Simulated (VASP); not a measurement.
# Be12H2S in VASP: further runs

The runs below take Be12H2S through single point, with PBEsol.

Program: VASP 6.6.1. These are calculated values, not measurements. Logs are shortened: lines on timing, memory, paths and dates and some standing lists are left out, and cuts for length are marked.

### 1 The cell of the first run

The cell holds a slab with vacuum, 15 atoms: a = 4.580 Å, b = 4.580 Å, c = 15.588 Å, α = 90.00°, β = 90.00°, γ = 60.00°.

### 2 Single point, PBEsol

The input, INCAR:

```
PREC = Accurate ; ENCUT = 520
EDIFF = 1E-6 ; ISMEAR = 0
SIGMA = 0.15 ; LREAL = False
LASPH = True ; NELM = 120
ALGO = Normal ; ISIF = 2
LWAVE = False ; LCHARG = False
GGA = PS ; NBANDS = 29
GGA_COMPAT = False ; NELMDL = -8
```

The input, KPOINTS:

```
Automatic mesh
0
Gamma
  4 4 1
```

The input, POSCAR:

```
Be12H2S
1.0
    4.5800000000      0.0000000000      0.0000000000
    2.2900000000      3.9663960000      0.0000000000
    0.0000000000      0.0000000000     15.5884300000
Be S H
12 1 2
Direct
    0.0000000000      0.0000000000      0.0641500780
    0.5000000000      0.0000000000      0.0641500780
    0.0000000000      0.5000000000      0.0641500780
    0.5000000000      0.5000000000      0.0641500780
   -0.1717015685      0.3403944034      0.1779471698
    0.3353466042      0.3399539532      0.1770539432
   -0.1674297620      0.8372005720      0.1754213862
    0.3347600869      0.8344724027      0.1801786325
   -0.0073620124      0.0102004439      0.2883374400
    0.5012885334      0.0126971689      0.2880569756
    0.0018682243      0.5070779620      0.2876891387
    0.4983449173      0.5123525236      0.3026684535
    0.5112342275      0.5816201912      0.4545221039
    0.6271961955      0.8024521505      0.4662586290
    0.1967854046      0.8215619419      0.4816359313
```

Potentials or basis: VASP PAW PBE potentials, release 64 (Be, S, H).

Started as:

```bash
> cat potpaw_PBE.64/Be/POTCAR potpaw_PBE.64/S/POTCAR potpaw_PBE.64/H/POTCAR > POTCAR
> mpirun -np 1 vasp_std > vasp.out
```

OUTCAR:

```text
PREC = Accurate
   ENCUT = 520
   EDIFF = 1E-6
   ISMEAR = 0
   LREAL = False
   LASPH = True
   NELM = 120
   ISIF = 2
   GGA = PS
   NELMDL = -8

 ion  position               nearest neighbor table
   1  0.000  0.000  0.064-   7 2.17   5 2.23   8 2.24   3 2.29   3 2.29   4 2.29   4 2.29   2 2.29
                             2 2.29
   2  0.500  0.000  0.064-   7 2.18   6 2.22   8 2.23   4 2.29   3 2.29   4 2.29   3 2.29   1 2.29
                             1 2.29
   3  0.000  0.500  0.064-   7 2.19   6 2.21   5 2.21   1 2.29   1 2.29   2 2.29   2 2.29   4 2.29
                             4 2.29
   4  0.500  0.500  0.064-   6 2.18   5 2.20   8 2.24   2 2.29   1 2.29   2 2.29   1 2.29   3 2.29
                             3 2.29
   5  0.828  0.340  0.178-   9 2.16  11 2.18   4 2.20   3 2.21   1 2.23   6 2.26   8 2.26   7 2.29
                             7 2.30   8 2.32   6 2.32  12 2.34
   6  0.335  0.340  0.177-  10 2.16  11 2.17   4 2.18   3 2.21   2 2.22   5 2.26   8 2.26   7 2.29
                             7 2.29   8 2.32   5 2.32  12 2.37
   7  0.833  0.837  0.175-   1 2.17   2 2.18  11 2.19   3 2.19  10 2.19   9 2.20   5 2.29   8 2.29
                             6 2.29   6 2.29   8 2.30   5 2.30
   8  0.335  0.834  0.180-   9 2.16  10 2.17   2 2.23   4 2.24   1 2.24   5 2.26   6 2.26   7 2.29
                             7 2.30  12 2.30   6 2.32   5 2.32
   9  0.993  0.010  0.288-   5 2.16   8 2.16   7 2.20  10 2.24  11 2.28  12 2.29  11 2.30  12 2.31
                            10 2.34
  10  0.501  0.013  0.288-   6 2.16   8 2.17   7 2.19   9 2.24  11 2.28  12 2.29  11 2.30  12 2.31
                             9 2.34
  11  0.002  0.507  0.288-   6 2.17   5 2.18   7 2.19  10 2.28   9 2.28   9 2.30  12 2.30  10 2.30
                            12 2.31
  12  0.498  0.512  0.303-   9 2.29  10 2.29   8 2.30  11 2.30  11 2.31   9 2.31  10 2.31   5 2.34
                             6 2.37  13 2.39
  13  0.511  0.582  0.455-  14 1.37  15 1.37  12 2.39
  14  0.627  0.802  0.466-  13 1.37
  15  0.197  0.822  0.482-  13 1.37

  LATTYP: Found a hexagonal cell.
 ALAT       =     4.5799996975
 C/A-ratio  =     3.4035875611

  Lattice vectors:

 A1 = (  -2.2900000000,  -3.9663960000,   0.0000000000)
 A2 = (   4.5800000000,   0.0000000000,   0.0000000000)
 A3 = (   0.0000000000,   0.0000000000,  15.5884300000)

Analysis of symmetry for initial positions (statically):
=====================================================================
 Subroutine PRICEL returns:
 Original cell was already a primitive cell.

 Routine SETGRP: Setting up the symmetry group for a
 hexagonal supercell.

 Subroutine GETGRP returns: Found  1 space group operations
 (whereof  1 operations were pure point group operations)
 out of a pool of 24 trial point group operations.

The static configuration has the point symmetry C_1 .

Analysis of symmetry for dynamics (positions and initial velocities):
=====================================================================
 Subroutine PRICEL returns:
 Original cell was already a primitive cell.

 Routine SETGRP: Setting up the symmetry group for a
 hexagonal supercell.

 Subroutine GETGRP returns: Found  1 space group operations
 (whereof  1 operations were pure point group operations)
 out of a pool of 24 trial point group operations.

The dynamic configuration has the point symmetry C_1 .

 Subroutine INISYM returns: Found  1 space group operations
 (whereof  1 operations are pure point group operations),
 and found     1 'primitive' translations

----------------------------------------------------------------------------------------

                                     Primitive cell

  volume of cell :     283.1809

  direct lattice vectors                    reciprocal lattice vectors
     4.580000000  0.000000000  0.000000000     0.218340611 -0.126059022  0.000000000
     2.290000000  3.966396000  0.000000000     0.000000000  0.252118044  0.000000000
     0.000000000  0.000000000 15.588430000     0.000000000  0.000000000  0.064150142

  length of vectors
     4.580000000  4.579999697 15.588430000     0.252118027  0.252118044  0.064150142

  position of ions in fractional coordinates (direct lattice)
     0.000000000  0.000000000  0.064150078
     0.500000000  0.000000000  0.064150078
     0.000000000  0.500000000  0.064150078
     0.500000000  0.500000000  0.064150078
     0.828298432  0.340394403  0.177947170
     0.335346604  0.339953953  0.177053943
     0.832570238  0.837200572  0.175421386
     0.334760087  0.834472403  0.180178633
     0.992637988  0.010200444  0.288337440
     0.501288533  0.012697169  0.288056976
     0.001868224  0.507077962  0.287689139
     0.498344917  0.512352524  0.302668453
     0.511234227  0.581620191  0.454522104
     0.627196195  0.802452151  0.466258629
     0.196785405  0.821561942  0.481635931

  ion indices of the primitive-cell ions
   primitive index   ion index
                 1           1
                 2           2
                 3           3
                 4           4
                 5           5
                 6           6
                 7           7
                 8           8
                 9           9
                10          10
                11          11
                12          12
                13          13
                14          14
                15          15

----------------------------------------------------------------------------------------

 KPOINTS: Automatic mesh

Automatic generation of k-mesh.
 Grid dimensions read from file:
 generate k-points for:    4    4    1

 Generating k-lattice:

  Cartesian coordinates                     Fractional coordinates (reciprocal lattice)
     0.054585153 -0.031514755  0.000000000     0.250000000  0.000000000  0.000000000
     0.000000000  0.063029511  0.000000000     0.000000000  0.250000000  0.000000000
     0.000000000  0.000000000  0.064150142     0.000000000  0.000000000  1.000000000

  Length of vectors
     0.063029507  0.063029511  0.064150142

  Shift w.r.t. Gamma in fractional coordinates (k-lattice)
     0.000000000  0.000000000  0.000000000

 Subroutine IBZKPT returns following result:
 ===========================================

 Found     10 irreducible k-points:

 Following reciprocal coordinates:
            Coordinates               Weight
  0.000000  0.000000  0.000000      1.000000
  0.250000  0.000000  0.000000      2.000000
  0.250000  0.250000  0.000000      2.000000
  0.000000  0.250000  0.000000      2.000000
  0.500000  0.000000  0.000000      1.000000
  0.500000  0.500000  0.000000      1.000000
  0.000000  0.500000  0.000000      1.000000
  0.500000  0.250000  0.000000      2.000000
  0.250000  0.500000  0.000000      2.000000
 -0.250000  0.250000  0.000000      2.000000
   k-points           NKPTS =     10   k-points in BZ     NKDIM =     10   number of bands    NBANDS=     29
   number of dos      NEDOS =    301   number of ions     NIONS =     15
   total plane-waves  NPLWV = 155520
   dimension x,y,z NGX =    36 NGY =   36 NGZ =  120
   dimension x,y,z NGXF=    72 NGYF=   72 NGZF=  240
   ions per type =              12   1   2
   NGX,Y,Z   is equivalent  to a cutoff of  13.07, 13.07, 12.80 a.u.
   NGXF,Y,Z  is equivalent  to a cutoff of  26.13, 26.13, 25.60 a.u.
 SYSTEM =  unknown system
   PREC   = accura    normal or accurate (medium, high low for compatibility)
   ISTART =      0    job   : 0-new  1-cont  2-samecut
   ICHARG =      2    charge: 1-file 2-atom 10-const
   ISPIN  =      1    spin polarized calculation?
   LNONCOLLINEAR =      F non collinear calculations
   LSORBIT =      F    spin-orbit coupling
   LASPH  =      T    aspherical Exc in radial PAW
   ENCUT  =  520.0 eV  38.22 Ry    6.18 a.u.   8.52  8.52 28.98*2*pi/ulx,y,z
   NELM   =    120;   NELMIN=  2; NELMDL= -8     # of ELM steps
   EDIFF  = 0.1E-05   stopping-criterion for ELM
   LREAL  =      F    real-space projection
   EDIFFG = 0.1E-04   stopping-criterion for IOM
   NSW    =      0    number of steps for IOM
   IBRION =     -1    ionic relax: 0-MD 1-quasi-New 2-CG
   NFREE  =      0    steps in history (QN), initial steepest desc. (CG)
   ISIF   =      2    stress and relaxation
   ISYM   =      2    0-nonsym 1-usesym 2-fastsym
   POTIM  = 0.5000    time-step for ionic-motion
   TEBEG  =    0.0;   TEEND  =   0.0 temperature during run
   PSTRESS=    0.0 pullay stress
   NELECT =      32.0000    total number of electrons
   NUPDOWN=      -1.0000    fix difference up-down
   EMIN   =  10.00;   EMAX   =-10.00  energy-range for DOS
   EFERMI =   0.00;   METHOD = LEGACY
   ISMEAR =     0;   SIGMA  =   0.15  broadening in eV -4-tet -1-fermi 0-gaus
   EFERMI_NEDOS =   21; number of points for ismear=-14 and -15
   IALGO  =     38    algorithm
   IMIX   =      4    mixing-type and parameters
     AMIX     =   0.40;   BMIX     =  1.00
     AMIX_MAG =   1.60;   BMIX_MAG =  1.00
  volume/ion in A,a.u.               =      18.88       127.40
  Fermi-wavevector in a.u.,A,eV,Ry     =   0.791474  1.495670  8.523120  0.626432
  Thomas-Fermi vector in A             =   1.897022
   LORBIT       =      0    0 simple, 1 ext, 2 COOP (PROOUT), +10 PAW based schemes
   GGA     = PS    functional components
   LHFCALC =     F    Hartree Fock is set to
   AEXX    =    0.0000 exact exchange contribution
   IVDW    =     0    specifies the selected vdW correction
   LEPSILON=     F    determine dielectric tensor
   LRPA    =     F    only Hartree local field effects (RPA)
 non-spin polarized calculation
 Gauss-broadening in eV      SIGMA  =   0.15
  energy-cutoff  :      520.00
  volume of cell :      283.18
 maximum number of plane-waves:      7731
 NGX is ok and might be reduce to    36

 number of electron      32.0000001 magnetization

 Free energy of the ion-electron system (eV)
  ---------------------------------------------------
  ext. energy  EPLUGINS =         0.00000000
  ---------------------------------------------------
  free energy    TOTEN  =       -54.84976732 eV

  energy without entropy =      -54.82651014  energy(sigma->0) =      -54.83813873

 E-fermi :   0.1959     XC(G=0):  -5.9135

 val. band max:        0.0946498148   @ k =   0.5000   0.2500   0.0000
 cond. band min:       0.4824647362   @ k =   0.5000   0.0000   0.0000
 fundamental gap:      0.3878149215
 Fermi energy:         0.1958908945

 k-point     1 :       0.0000    0.0000    0.0000
  band No.  band energies     occupation
      1     -15.3338      2.00000
      2      -9.2935      2.00000
      3      -7.2270      2.00000
      4      -7.0577      2.00000
      5      -5.9109      2.00000
      6      -4.2431      2.00000
[... 20 lines left out ...]
     27       4.9377      0.00000
     28       5.2796      0.00000

 k-point     2 :       0.2500    0.0000    0.0000
  band No.  band energies     occupation
      1     -15.2724      2.00000
      2      -8.8548      2.00000
      3      -7.4521      2.00000
      4      -6.7394      2.00000
      5      -5.9256      2.00000
      6      -5.3507      2.00000
[... 240 lines left out ...]
 k-point    10 :      -0.2500    0.2500    0.0000
  band No.  band energies     occupation
      1     -15.2148      2.00000
      2      -7.9820      2.00000
      3      -7.5212      2.00000
      4      -6.5104      2.00000
      5      -6.2104      2.00000
      6      -6.1335      2.00000
[... 20 lines left out ...]
     27       5.6963      0.00000
     28       5.8736      0.00000
 [bands above 28 left out]

------------------------ aborting loop because EDIFF is reached ----------------------------------------

  FORCE on cell =-STRESS in cart. coord.  units (eV):
  Direction    XX          YY          ZZ          XY          YZ          ZX
  --------------------------------------------------------------------------------------
  -------------------------------------------------------------------------------------
  Total       -5.9863156     -6.2437236     -0.3915301     -0.1334247     -1.2635090     -0.5117472
  in kB      -33.8693033    -35.3256634     -2.2151943     -0.7548888     -7.1486659     -2.8953571
  external PRESSURE =     -23.8033870 kB  Pullay stress =       0.0000000 kB

 VOLUME and BASIS-vectors are now :
 -----------------------------------------------------------------------------
  energy-cutoff  :      520.00
  volume of cell :      283.18
      direct lattice vectors                 reciprocal lattice vectors
     4.580000000  0.000000000  0.000000000     0.218340611 -0.126059022  0.000000000
     2.290000000  3.966396000  0.000000000     0.000000000  0.252118044  0.000000000
     0.000000000  0.000000000 15.588430000     0.000000000  0.000000000  0.064150142

 POSITION                                       TOTAL-FORCE (eV/Angst)
 -----------------------------------------------------------------------------------
      0.00000      0.00000      1.00000         0.146471      0.016054     -0.028415
      2.29000      0.00000      1.00000        -0.102290     -0.033642     -0.030983
      1.14500      1.98320      1.00000        -0.020601      0.044277     -0.100833
      3.43500      1.98320      1.00000         0.061614      0.167567      0.185097
      4.57311      1.35014      2.77392        -0.001895      0.004686      0.001006
      2.31438      1.34839      2.75999        -0.004197      0.008464     -0.008958
      5.73036      3.32067      2.73454         0.005991      0.001768     -0.000659
      3.44414      3.30985      2.80870        -0.006458     -0.004597     -0.001543
      4.56964      0.04046      4.49473         0.013248     -0.018471      0.025745
      2.32498      0.05036      4.49036         0.003762     -0.006242      0.019454
      1.16977      2.01127      4.48462         0.011612      0.020218      0.013750
      3.45571      2.03219      4.71813        -0.026264     -0.012282      0.006540
      3.67336      2.30694      7.08529         0.001141      0.080409      0.057816
      4.71017      3.18284      7.26824        -0.107966     -0.152668     -0.095860
      2.78265      3.25864      7.50795         0.025834     -0.115542     -0.042159
 -----------------------------------------------------------------------------------
    total drift:                                0.000056      0.000398      0.000208

  FREE ENERGIE OF THE ION-ELECTRON SYSTEM (eV)
  ---------------------------------------------------
  free  energy   TOTEN  =       -54.8497673221 eV

  energy  without entropy=      -54.8265101351  energy(sigma->0) =      -54.83813873
```

Wall time 2.6 min (1 thread of Intel Xeon 8481C, shared host); peak memory 0.43 GiB.

What came out:

- Free energy: -54.8498 eV
- Largest force: 0.257 eV/Å
- Band gap on the k mesh: zero (bands 16 and 17 overlap by 1.55 eV)

Forces on the atoms (eV/Å):
```
Be   0.146  0.016 -0.028
Be  -0.102 -0.034 -0.031
Be  -0.021  0.044 -0.101
Be   0.062  0.168  0.185
Be  -0.002  0.005  0.001
Be  -0.004  0.008 -0.009
Be   0.006  0.002 -0.001
Be  -0.006 -0.005 -0.002
Be   0.013 -0.018  0.026
Be   0.004 -0.006  0.019
Be   0.012  0.020  0.014
Be  -0.026 -0.012  0.007
S    0.001  0.080  0.058
H   -0.108 -0.153 -0.096
H    0.026 -0.116 -0.042
```

Caveat: the k points lie up to 0.40 Å⁻¹ apart, too coarse for converged energies and pressures of a metal; there is no dipole correction, which matters where the two faces differ; the PAW data sets were made with another functional, which shifts forces and pressure a little.

### 3 Single point, PBEsol

The input, INCAR:

```
PREC = Accurate ; ENCUT = 520
EDIFF = 1E-6 ; ISMEAR = 0
SIGMA = 0.15 ; LREAL = F
LASPH = T ; NELM = 120
ALGO = Normal ; ISIF = 2
LWAVE = F ; LCHARG = F
GGA = PS ; NBANDS = 29
GGA_COMPAT = F ; NELMDL = -8
```

KPOINTS is that of step 2.

The input, POSCAR:

```
Be12H2S
1.0
    4.5800000000      0.0000000000      0.0000000000
    2.2900000000      3.9663960000      0.0000000000
    0.0000000000      0.0000000000     15.5884300000
Be S H
12 1 2
Direct
    0.0000000000      0.0000000000      0.0641500780
    0.5000000000      0.0000000000      0.0641500780
    0.0000000000      0.5000000000      0.0641500780
    0.5000000000      0.5000000000      0.0641500780
   -0.1672277953      0.3298651975      0.1752737768
    0.3348206857      0.3247787160      0.1767446112
   -0.1715619579      0.8308885447      0.1777126369
    0.3353381247      0.8309150171      0.1794456530
   -0.0059590307     -0.0035548644      0.2879395167
    0.4980218247     -0.0063296756      0.3012382902
    0.0022790867      0.4917920450      0.2870626484
    0.5003094955      0.4866836292      0.2867917423
    0.5177049419      0.8577058367      0.4490252707
    0.6233940345      1.0304669529      0.4998256399
    0.1971807900      1.0368934418      0.4810618516
```

Potentials or basis: VASP PAW PBE potentials, release 64 (Be, S, H).

Started as:

```bash
> cat potpaw_PBE.64/Be/POTCAR potpaw_PBE.64/S/POTCAR potpaw_PBE.64/H/POTCAR > POTCAR
> mpirun -np 1 vasp_std > vasp.out
```

Run time: 2.9 min. Hardware: 1 thread of Intel Xeon 8481C, shared host; peak memory 0.42 GiB.

The run converged. Its results:

| Quantity | Value |
| --- | --- |
| Free energy | -54.8551 eV |
| Largest force | 0.211 eV/Å |
| Band gap on the k mesh | zero (bands 16 and 17 overlap by 1.65 eV) |

Forces on the atoms (eV/Å):
```
Be   0.025 -0.101 -0.080
Be  -0.077 -0.121  0.155
Be  -0.058 -0.003 -0.095
Be  -0.006  0.062 -0.067
Be   0.007 -0.011 -0.004
Be  -0.009  0.005  0.020
Be   0.000  0.002  0.027
Be   0.000  0.010 -0.069
Be   0.053 -0.008  0.016
Be   0.008  0.020  0.103
Be  -0.027 -0.028 -0.008
Be   0.028  0.044  0.073
S   -0.107  0.034 -0.020
H    0.056  0.098  0.019
H    0.106 -0.003 -0.070
```

Levels at points of the mesh, in eV from the Fermi level:
| k point | band 12 | band 13 | band 14 | band 15 | band 16 | band 17 | band 18 | band 19 | band 20 | band 21 |
| --- | --- | --- | --- | --- | --- | --- | --- | --- | --- | --- |
| (0.00, 0.00, 0.00) | -1.81 | -1.78 | -1.71 | -1.70 | -1.64 | -1.11 | 1.99 | 2.52 | 2.86 | 3.00 |
| (0.50, 0.00, 0.00) | -2.03 | -1.87 | -1.29 | 0.32 | 0.52 | 0.64 | 1.30 | 2.65 | 3.36 | 3.52 |
| (0.50, 0.50, 0.00) | -2.04 | -1.88 | -1.28 | 0.29 | 0.54 | 0.61 | 1.35 | 2.43 | 3.36 | 3.52 |
| (0.00, 0.50, 0.00) | -2.06 | -1.77 | -1.28 | 0.47 | 0.48 | 0.60 | 1.30 | 2.88 | 3.18 | 3.50 |

Caveat: the k points lie up to 0.40 Å⁻¹ apart, too coarse for converged energies and pressures of a metal; there is no dipole correction, which matters where the two faces differ; the PAW data sets were made with another functional, which shifts forces and pressure a little.

The gap in the log of VASP goes by the Fermi energy; the results here count the filled bands.